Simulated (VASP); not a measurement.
# Si4Ni2Cl in VASP: single point with PBE+D3(BJ)

Aim: the single point of Si4Ni2Cl with PBE+D3(BJ).

Everything below comes from runs of VASP 6.6.1. Logs are shortened: lines on timing, memory, paths and dates and some standing lists are left out, and cuts for length are marked.

**1. The cell of the first run**

The cell holds a slab with vacuum, 7 atoms: a = 3.805 Å, b = 3.805 Å, c = 21.958 Å, α = 90.00°, β = 90.00°, γ = 120.00°.

**2. Single point, PBE+D3(BJ)**

INCAR

```
PREC = Accurate
ENCUT = 520
EDIFF = 1E-6
ISMEAR = 0
SIGMA = 0.1
LREAL = F
LASPH = T
NELM = 100
ALGO = Normal
ISIF = 2
LWAVE = F
LCHARG = T
LDIPOL = T
IDIPOL = 3
DIPOL = 0.5 0.5 0.322
GGA = PE
IVDW = 12
LELF = T
LVHAR = T
LVACPOTAV = T
NBANDS = 30
```

KPOINTS

```
regular mesh
0
Gamma
  9 9 1
```

POSCAR

```
Si4Ni2Cl
1.0
    3.8050033500      0.0000000000      0.0000000000
   -1.9025016750      3.2952295626      0.0000000000
    0.0000000000      0.0000000000     21.9577179380
Si Ni Cl
4 2 1
Direct
    0.0000000000      0.0000000000      0.1821682932
    0.3333333333      0.6666666667      0.2529127174
    0.6666666667      0.3333333333      0.3239192436
    0.0000000000      0.0000000000      0.3897362177
    0.6666666667      0.3333333333      0.2175405053
    0.3333333333      0.6666666667      0.3579573843
    0.0000000000      0.3333333333      0.5309166449
```

Potentials or basis: VASP PAW PBE potentials, release 64 (Si, Ni, Cl).

Command:

```bash
> cat potpaw_PBE.64/Si/POTCAR potpaw_PBE.64/Ni/POTCAR potpaw_PBE.64/Cl/POTCAR > POTCAR
> mpirun -np 1 vasp_std > vasp.out
```

OUTCAR:

```text
PREC = Accurate
   ENCUT = 520
   EDIFF = 1E-6
   ISMEAR = 0
   LREAL = F
   LASPH = T
   NELM = 100
   ISIF = 2
   GGA = PE
   IVDW = 12
 IVDW          = 12

 ion  position               nearest neighbor table
   1  0.000  0.000  0.182-   5 2.33   5 2.33   5 2.33   2 2.69   2 2.69   2 2.69
   2  0.333  0.667  0.253-   6 2.31   5 2.33   5 2.33   5 2.33   1 2.69   1 2.69   1 2.69   3 2.69
                             3 2.69   3 2.69
   3  0.667  0.333  0.324-   6 2.32   6 2.32   6 2.32   5 2.34   4 2.63   4 2.63   4 2.63   2 2.69
                             2 2.69   2 2.69
   4  0.000  0.000  0.390-   6 2.30   6 2.30   6 2.30   3 2.63   3 2.63   3 2.63
   5  0.667  0.333  0.218-   2 2.33   1 2.33   2 2.33   1 2.33   1 2.33   2 2.33   3 2.34
   6  0.333  0.667  0.358-   4 2.30   4 2.30   4 2.30   2 2.31   3 2.32   3 2.32   3 2.32
   7  0.000  0.333  0.531-

  LATTYP: Found a hexagonal cell.
 ALAT       =     3.8050033500
 C/A-ratio  =     5.7707486481

  Lattice vectors:

 A1 = (   3.8050033500,   0.0000000000,   0.0000000000)
 A2 = (  -1.9025016750,   3.2952295626,   0.0000000000)
 A3 = (   0.0000000000,   0.0000000000,  21.9577179380)

Analysis of symmetry for initial positions (statically):
=====================================================================
 Subroutine PRICEL returns:
 Original cell was already a primitive cell.

 Routine SETGRP: Setting up the symmetry group for a
 hexagonal supercell.

 Subroutine GETGRP returns: Found  1 space group operations
 (whereof  1 operations were pure point group operations)
 out of a pool of 24 trial point group operations.

The static configuration has the point symmetry C_1 .

Analysis of symmetry for dynamics (positions and initial velocities):
=====================================================================
 Subroutine PRICEL returns:
 Original cell was already a primitive cell.

 Routine SETGRP: Setting up the symmetry group for a
 hexagonal supercell.

 Subroutine GETGRP returns: Found  1 space group operations
 (whereof  1 operations were pure point group operations)
 out of a pool of 24 trial point group operations.

The dynamic configuration has the point symmetry C_1 .

 Subroutine INISYM returns: Found  1 space group operations
 (whereof  1 operations are pure point group operations),
 and found     1 'primitive' translations

----------------------------------------------------------------------------------------

                                     Primitive cell

[... 110 lines left out ...]
   PSTRESS=    0.0 pullay stress
   NELECT =      43.0000    total number of electrons
   NUPDOWN=      -1.0000    fix difference up-down
   EMIN   =  10.00;   EMAX   =-10.00  energy-range for DOS
   EFERMI =   0.00;   METHOD = LEGACY
   ISMEAR =     0;   SIGMA  =   0.10  broadening in eV -4-tet -1-fermi 0-gaus
   EFERMI_NEDOS =   21; number of points for ismear=-14 and -15
   IALGO  =     38    algorithm
   IMIX   =      4    mixing-type and parameters
     AMIX     =   0.40;   BMIX     =  1.00
     AMIX_MAG =   1.60;   BMIX_MAG =  1.00
  volume/ion in A,a.u.               =      39.33       265.42
  Fermi-wavevector in a.u.,A,eV,Ry     =   0.881634  1.666047 10.575517  0.777279
  Thomas-Fermi vector in A             =   2.002157
   LORBIT       =      0    0 simple, 1 ext, 2 COOP (PROOUT), +10 PAW based schemes
   GGA     = PE    functional components
   LHFCALC =     F    Hartree Fock is set to
   AEXX    =    0.0000 exact exchange contribution
   IVDW    =    12    specifies the selected vdW correction
   LEPSILON=     F    determine dielectric tensor
   LRPA    =     F    only Hartree local field effects (RPA)
 non-spin polarized calculation
 Gauss-broadening in eV      SIGMA  =   0.10
  energy-cutoff  :      520.00
  volume of cell :      275.31
 maximum number of plane-waves:      7453
   NGX = 15   NGY = 15   NGZ = 81

 dipolmoment           0.000000      0.000000     -0.008530 electrons x Angstroem

 number of electron      43.0000007 magnetization

 dipolmoment           0.000000      0.000000      0.263788 electrons x Angstroem

 Free energy of the ion-electron system (eV)
  ---------------------------------------------------
  ext. energy  EPLUGINS =         0.00000000
  ---------------------------------------------------
  free energy    TOTEN  =       -34.30562527 eV

  energy without entropy =      -34.27979910  energy(sigma->0) =      -34.29271219

 E-fermi :  -0.9841     XC(G=0):  -5.0506

 val. band max:       -1.0017631398   @ k =   0.1111   0.0000   0.0000
 cond. band min:      -0.9655765377   @ k =   0.2222  -0.0000   0.0000
 fundamental gap:      0.0361866021
 Fermi energy:        -0.9840845753

 k-point     1 :       0.0000    0.0000    0.0000
  band No.  band energies     occupation
      1     -13.9427      2.00000
      2     -13.6954      2.00000
      3     -11.9249      2.00000
      4      -8.5120      2.00000
      5      -5.6529      2.00000
      6      -5.6488      2.00000
[... 781 lines left out ...]
     29       4.3979      0.00000
     30       4.7984      0.00000

 [... further k-points ...]

------------------------ aborting loop because EDIFF is reached ----------------------------------------

 Edisp (eV)   -2.00787

 E8    (eV) :    -0.8664

  FORCE on cell =-STRESS in cart. coord.  units (eV):
  Direction    XX          YY          ZZ          XY          YZ          ZX
  --------------------------------------------------------------------------------------
  -------------------------------------------------------------------------------------
  Total      -3.15684    -3.08512    -3.36895     0.26421    -0.93637     0.35776
  in kB     -18.37113   -17.95371   -19.60549     1.53758    -5.44917     2.08197
  external pressure =      -18.64 kB  Pullay stress =        0.00 kB

 VOLUME and BASIS-vectors are now :
 -----------------------------------------------------------------------------
  energy-cutoff  :      520.00
  volume of cell :      275.31
      direct lattice vectors                 reciprocal lattice vectors
     3.805003350  0.000000000  0.000000000     0.262811858  0.151734497  0.000000000
    -1.902501675  3.295229563  0.000000000     0.000000000  0.303468994  0.000000000
     0.000000000  0.000000000 21.957717938     0.000000000  0.000000000  0.045542073

 POSITION                                       TOTAL-FORCE (eV/Angst)
 -----------------------------------------------------------------------------------
      0.00000      0.00000      4.00000        -0.010447      0.015412      0.651252
     -0.00000      2.19682      5.55339         0.004970      0.028313     -0.480210
      1.90250      1.09841      7.11253         0.007729     -0.032705      0.198849
      0.00000      0.00000      8.55772        -0.157412      0.198839      1.212857
      1.90250      1.09841      4.77669         0.009645     -0.007900     -0.283852
     -0.00000      2.19682      7.85993         0.020670      0.061071     -0.371053
     -0.63417      1.09841     11.65772         0.124844     -0.263030     -0.927844
 -----------------------------------------------------------------------------------
    total drift:                                0.000029      0.000025      0.000990

  FREE ENERGIE OF THE ION-ELECTRON SYSTEM (eV)
  ---------------------------------------------------
  free  energy   TOTEN  =       -36.3134997064 eV

  energy  without entropy=      -36.2876735425  energy(sigma->0) =      -36.30058662

 vacuum level on the upper side and lower side of the slab         7.305         3.498
```

stdout:

```text
POSCAR found type information on POSCAR SiNiCl
 POSCAR found :  3 types and       7 ions
 scaLAPACK will be used
 LDA part: xc-table for (Slater+PW92), standard interpolation
 POSCAR, INCAR and KPOINTS ok, starting setup
 FFT: planning ... GRIDC
 FFT: planning ... GRID_SOFT
 FFT: planning ... GRID
 WAVECAR not read
 entering main loop
 -----------------------------------------------------------------------------
|                                                                             |
|           W    W    AA    RRRRR   N    N  II  N    N   GGGG   !!!           |
|           W    W   A  A   R    R  NN   N  II  NN   N  G    G  !!!           |
|           W    W  A    A  R    R  N N  N  II  N N  N  G       !!!           |
|           W WW W  AAAAAA  RRRRR   N  N N  II  N  N N  G  GGG   !            |
|           WW  WW  A    A  R   R   N   NN  II  N   NN  G    G                |
|           W    W  A    A  R    R  N    N  II  N    N   GGGG   !!!           |
|                                                                             |
|     Did not find any points to average over, which means that no vacuum     |
|     field-free region was found. Please increase the size of  your cell     |
|     in the dimension of the dipole correction to obtain accurate            |
|     workfunction values.                                                    |
|                                                                             |
 -----------------------------------------------------------------------------
```

Wall time 7.6 min (1 thread of Intel Xeon 6975P-C (Granite Rapids), shared host); peak memory 0.55 GiB.

What came out:

```
Free energy                : -36.3135 eV
Largest force              : 1.239 eV/Å
Band gap on the k mesh     : zero (an odd number of electrons rules out a gap without spin polarisation)
Dispersion energy per atom : -0.287 eV
```

Forces in eV/Å, atoms in the order of the input:
```
Si  -0.010  0.015  0.651
Si   0.005  0.028 -0.480
Si   0.008 -0.033  0.199
Si  -0.157  0.199  1.213
Ni   0.010 -0.008 -0.284
Ni   0.021  0.061 -0.371
Cl   0.125 -0.263 -0.928
```

Caveat: an odd number of electrons without spin polarisation forces a metal; a magnetic or distorted state may lie lower.

The gap in the log of VASP goes by the Fermi energy; the results here count the filled bands.